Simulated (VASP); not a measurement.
Here is a VASP 6.6.1 calculation.

File INCAR:

```
ALGO = Normal ; EDIFF = 1E-7
EDIFFG = -0.04 ; ENCUT = 800
GGA = PE ; GGA_COMPAT = False
IBRION = 2 ; ISIF = 3
ISMEAR = 0 ; ISPIN = 2
KPAR = 8 ; LASPH = True
LCHARG = False ; LORBIT = 11
LREAL = False ; LWAVE = False
MAGMOM = 0 0 0 0 0 1 ; NELM = 200
NELMIN = 4 ; NSW = 90
PREC = Accurate ; SIGMA = 0.1
```

Contents of KPOINTS:

```
k-points
0
Gamma
  6 6 4
```

Contents of POSCAR:

```
Mg2Si3N
1.0
    4.4092767100      0.0000000000      0.0000000000
   -2.2046383600      3.8185456400      0.0000000000
    0.0000000000      0.0000000000      5.5373542800
Mg Si N
2 3 1
Direct
    0.0000000000      0.0000000000      0.2626454600
    0.0000000000      0.0000000000      0.7373545400
    0.5000000000      0.0000000000      0.0000000000
    0.0000000000      0.5000000000      0.0000000000
    0.5000000000      0.5000000000      0.0000000000
    0.0000000000      0.0000000000      0.5000000000
```

Potentials or basis: VASP PAW PBE potentials, release 64 (Mg, Si, N).

The run is started by

```sh
$ cat potpaw_PBE.64/Mg/POTCAR potpaw_PBE.64/Si/POTCAR potpaw_PBE.64/N/POTCAR > POTCAR
$ mpirun -np 8 vasp_std > vasp.out
```

Task: Estimate the relaxed cell.

Result: a = 4.874 Å, b = 4.874 Å, c = 7.255 Å, α = 90.00°, β = 90.00°, γ = 120.00°.

Task: What does it give for the space group after relaxing (to 0.1 Å)?

Result: P6/mmm (No. 191).

Task: Estimate the relaxed volume.

Result: 24.87 Å³/atom.

Forces in eV/Å, atoms in the order of the input:
```
Mg   0.000  0.000  0.031
Mg   0.000  0.000 -0.031
Si   0.000  0.000  0.000
Si   0.000  0.000  0.000
Si   0.000  0.000  0.000
N    0.000  0.000  0.000
```

Caveat: the volume moved by over 15 % at a fixed basis, so the end points are rough.

Cost: the PBE cell relaxation behind this (6 atoms in its input) took 29 min of wall time on 8 MPI ranks of AMD EPYC 7R13 (Zen 3). The host was shared with other jobs.
